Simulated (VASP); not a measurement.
C41O, 42 atoms in the cell. The cell holds a slab with vacuum, 42 atoms: a = 7.295 Å, b = 8.539 Å, c = 23.581 Å, α = 90.00°, β = 90.00°, γ = 112.97°. 

```yaml
Program: VASP 6.6.1
Task: single point
Functional: PBE
Dispersion: D3(BJ)
Potentials_or_basis: VASP PAW PBE potentials, release 64 (C, O)
Cutoff: 520 eV
k_mesh: 4 × 4 × 1
Occupations: gaussian, width 0.05 eV
Spin: no spin polarisation
Dipole_correction: yes
Further_INCAR_settings: LREAL = Auto; ALGO = Normal; EDIFF = 1e-06; NBANDS = 112
```

Potentials or basis: VASP PAW PBE potentials, release 64 (C, O).

The run is started by

```console
$ cat potpaw_PBE.64/C/POTCAR potpaw_PBE.64/O/POTCAR > POTCAR
$ mpirun -np 1 vasp_std > vasp.out
```

Hardware: 1 × NVIDIA H100 80GB with 1 thread of AMD EPYC 7R13 Processor (Zen 3), on a shared host.

Estimate the wall time of this run.

Wall time 4.6 min on 1 × NVIDIA H100 80GB with 1 thread of AMD EPYC 7R13 Processor (Zen 3), with other jobs on the host, peak memory 2.4 GiB. Counts: scf iterations 26, k points 10.
